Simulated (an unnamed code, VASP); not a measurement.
**Two plane-wave programs on GaN**

```
Ga N
1.0
     3.08761    0.00000    0.00000
    -1.54380    2.67394    0.00000
     0.00000    0.00000    5.26135
Ga N
2 2
Direct
  0.33333 0.66667 0.99911
  0.66667 0.33333 0.49911
  0.33333 0.66667 0.37589
  0.66667 0.33333 0.87589
```

Change from the starting cell: strain -0.030 along x and y, +0.015 along z, atoms carried along.

Alike in both runs: task single point; functional r2SCAN; k mesh 12 × 12 × 6; occupations gaussian, width 0.05 eV; no spin polarisation.

```csv
,VASP,unnamed code
version,VASP 6.6.1,unnamed code
potentials or method,"VASP PAW PBE potentials, release 64 (Ga_d, N)","scalar-relativistic, plane waves, PAW"
plane-wave cutoff (eV),520,500
valence electrons in the cell,36,36
```

```tsv
	VASP	unnamed code	unnamed code less VASP
gap on the k mesh at the Fermi level (eV)	2.47	2.49	+0.011
least direct gap on the mesh (eV)	2.47	2.49	+0.011
pressure (GPa)	11.9	10.7	-1.21
traceless stress, the component that is largest in VASP (GPa)	-13.49	-13.35	+0.146
rms of the force components (eV/Å)	0.315	0.296	-0.0187
```

VASP's potentials were made for PBE, not for r2SCAN. Atom by atom the forces differ by 0.019 eV/Å (rms over components). The functional is the same, so the differences come from potentials, cutoffs and numerics.

Cost of the runs:

- unnamed code: 8 s of wall time on 2 threads of a virtual AMD Turin (Zen 5), started by `dft run input.yaml --threads 2 --pin off --max-ram 5120MiB --backend cpu --events-out ev --progress --plain --runs-dir out`.

Each time is that of a single run on a shared host, so it is rough. A time includes anything else that the run computed. The unnamed code was a development build.
